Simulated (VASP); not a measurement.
Here is a VASP 6.6.1 calculation.

File INCAR:

```
SYSTEM = CdTe
PREC = Accurate
ENCUT = 500
EDIFF = 1E-7
ISMEAR = 0
SIGMA = 0.01
LREAL = .False.
LASPH = .True.
NELM = 120
ALGO = Normal
ISIF = 3
LWAVE = .False.
LCHARG = .False.
IBRION = 2
NSW = 80
EDIFFG = -0.001
PSTRESS = 90.0
GGA_COMPAT = .False.
NELMIN = 4
```

File KPOINTS:

```
Automatic mesh
0
Gamma
  8 8 8
  0 0 0
```

Contents of POSCAR:

```
CdTe
1.0
    0.0000000000      3.2043397018      3.2043397018
    3.2043397018      0.0000000000      3.2043397018
    3.2043397018      3.2043397018      0.0000000000
Cd Te
1 1
Direct
    0.0000000000      0.0000000000      0.0000000000
    0.7500000000      0.7500000000      0.7500000000
```

Potentials or basis: VASP PAW LDA potentials, release 64 (Cd, Te).

Launch:

```bash
$ cat potpaw_LDA.64/Cd/POTCAR potpaw_LDA.64/Te/POTCAR > POTCAR
$ mpirun -np 1 vasp_std > vasp.out
```

Problem. Estimate the band gap on the k mesh.

Solution. 1.08 eV.

Problem. What does it give for the space group after relaxing (to 0.1 Å)?

Solution. F-43m (No. 216).

The path:
| step | energy change (eV) | largest force (eV/Å) | pressure (GPa) | volume (Å³) |
| --- | --- | --- | --- | --- |
| 1 | 0.0000 | 0.0000 | 0.26 | 65.80 |
| 2 | 0.9502 | 0.0000 | 24.79 | 50.15 |
| 3 | 0.2005 | 0.0000 | 8.70 | 57.76 |
| 4 | 0.2098 | 0.0000 | 8.94 | 57.59 |
| 5 | 0.2187 | 0.0000 | 9.16 | 57.43 |
| 6 | 0.2065 | 0.0000 | 8.86 | 57.64 |
| 7 | 0.2118 | 0.0000 | 8.99 | 57.55 |
| 8 | 0.2124 | 0.0000 | 9.00 | 57.54 |

Caveat: the cell is relaxed towards a set pressure, so the run minimises the enthalpy, not the energy; spin-orbit coupling is left out, which moves the levels of the heavy elements. Zero-point motion and thermal expansion aren't in these numbers.

Cost: the LDA cell relaxation behind this (2 atoms in its input) took 3.6 min of wall time on one MPI rank of Intel Xeon 8481C. The host was shared with other jobs, which can slow a run.
